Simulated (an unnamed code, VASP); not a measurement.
Ca in VASP and in the unnamed code

```
CELL_PARAMETERS angstrom
0.00000 2.79420 2.79420
2.82214 0.00000 2.79420
2.82214 2.79420 0.00000
ATOMIC_POSITIONS crystal
Ca 0.00000 0.00000 0.00000
```

Change from the starting cell: strain +0.0100 x Voigt [1, 0, 0, 0, 0, 0], atoms carried along.

Alike in both runs: task single point; functional LDA; k mesh 14 × 14 × 14; occupations gaussian, width 0.15 eV; no spin polarisation.

|  | VASP | unnamed code |
| --- | --- | --- |
| version | VASP 6.6.1 | unnamed code |
| potentials or method | VASP PAW LDA potentials, release 64 (Ca_sv) | scalar-relativistic, plane waves, PAW |
| plane-wave cutoff (eV) | 520 | 420 |
| valence electrons in the cell | 10 | 10 |

```csv
,VASP,unnamed code,unnamed code less VASP
gap on the k mesh at the Fermi level (eV),none,none,-
pressure (GPa),-2.2,-2.2,0.00
"traceless stress, the component that is largest in VASP (GPa)",-0.05,-0.05,0.000
```

LDA's correlation is that of Perdew and Zunger in VASP and of Perdew and Wang (1992) in the unnamed code. A gap of «none» marks a metal or a gap that the smearing closes.

Time and hardware:

- unnamed code: 4.7 s of wall time on 1 thread (processor not recorded), started by `dft run input.yaml --threads 1 --pin off --max-ram 1228MiB --backend cpu --events-out ev --progress --plain --runs-dir out`.

Each time is that of a single run on a host shared with other jobs, which can slow it. A time includes anything else that the run computed. The unnamed code was a development build. These times show the scale of the cost.
